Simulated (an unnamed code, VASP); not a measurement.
## Two plane-wave programs on MnO

INCAR

```
SYSTEM = MnO
PREC = Accurate
ENCUT = 600
EDIFF = 1E-7
ISMEAR = 0
SIGMA = 0.1
LREAL = .FALSE.
LASPH = .TRUE.
NELM = 150
ALGO = Normal
ISIF = 3
LWAVE = .FALSE.
LCHARG = .FALSE.
ISPIN = 2
MAGMOM = 4.47 0.26
LORBIT = 11
LMAXMIX = 4
GGA = PE
IBRION = 2
NSW = 100
EDIFFG = -0.005
```

The input KPOINTS:

```
Automatic mesh
0
G
  16 16 16
  0 0 0
```

The input POSCAR:

```
MnO
1.0
    0.0000000000      2.2239077028      2.2239077028
    2.2239077028      0.0000000000      2.2239077028
    2.2239077028      2.2239077028      0.0000000000
Mn O
1 1
Direct
    0.0000000000      0.0000000000      0.0000000000
    0.5000000000      0.5000000000      0.5000000000
```

Input for the unnamed code:

```yaml
crystal:
  lattice:
    - [0.0, 2.2239077028, 2.2239077028]
    - [2.2239077028, 0.0, 2.2239077028]
    - [2.2239077028, 2.2239077028, 0.0]
  atoms:
    - { symbol: Mn, position: [0.0, 0.0, 0.0], spin: 4.47 }
    - { symbol: O, position: [0.5, 0.5, 0.5], spin: 0.26 }
basis:
  ecutwfc: 420
kpoints:
  mp_grid: { grid: [16, 16, 16] }
hamiltonian:
  xc: pbe
scf:
  occupations: { method: gaussian, width: 0.1 }
output:
  forces: true
  stress: true
  eigenvalues: true
  populations: true
magnetization:
  spin_polarized: true
relax:
  adjacent_minimum: "off"
  f_tol: 0.005
  max_steps: 80
  cell: { stress_tol: 0.05 }
```

Alike in both runs: task relaxation of cell and atoms; functional PBE; k mesh 16 × 16 × 16; occupations gaussian, width 0.1 eV; collinear spin.

```csv
,VASP,unnamed code
version,VASP 6.6.1,unnamed code
potentials or method,"VASP PAW PBE potentials, release 64 (Mn_pv, O)","scalar-relativistic, plane waves, PAW"
plane-wave cutoff (eV),600,420
valence electrons in the cell,19,21
```

VASP gave:

- gap on the k mesh at the Fermi level, each at its own relaxed structure (eV): none
- net moment per atom (μB): 2.38
- size of the moment on the site where the two differ most (μB): 4.33
- relaxed volume (Å³/atom): 10.96
- relaxed length of the cell vector where the two differ most in proportion (Å): 3.142

Q: Which values does the unnamed code return?

A: gap on the k mesh at the Fermi level, each at its own relaxed structure (eV): none; net moment per atom (μB): 2.38; size of the moment on the site where the two differ most (μB): 4.04; relaxed volume (Å³/atom): 10.96; relaxed length of the cell vector where the two differ most in proportion (Å): 3.142.

Site moments also hang on the region over which each program counts them. A gap of «none» marks a metal or a gap that the smearing closes. VASP's potentials hold 19 valence electrons a cell and the unnamed code's 21, so a difference there can come from the potentials and not from the codes.

Time and hardware:

|  | unnamed code | VASP |
| --- | --- | --- |
| wall time | 48 s | not given |
| run on | 1 thread | 1 core |
| processor | not recorded | virtual AMD Turin |
| launch command | `dft run input.yaml --threads 1 --pin off --max-ram 1331MiB --backend cpu --events-out ev --progress --plain --runs-dir out` | `mpirun -np 1 vasp_std > vasp.out` |

Each time is that of a single run on a shared host, so it is rough. The unnamed code's time covers its whole relaxation, of 4 steps. The unnamed code was a development build. These times show the scale of the cost.
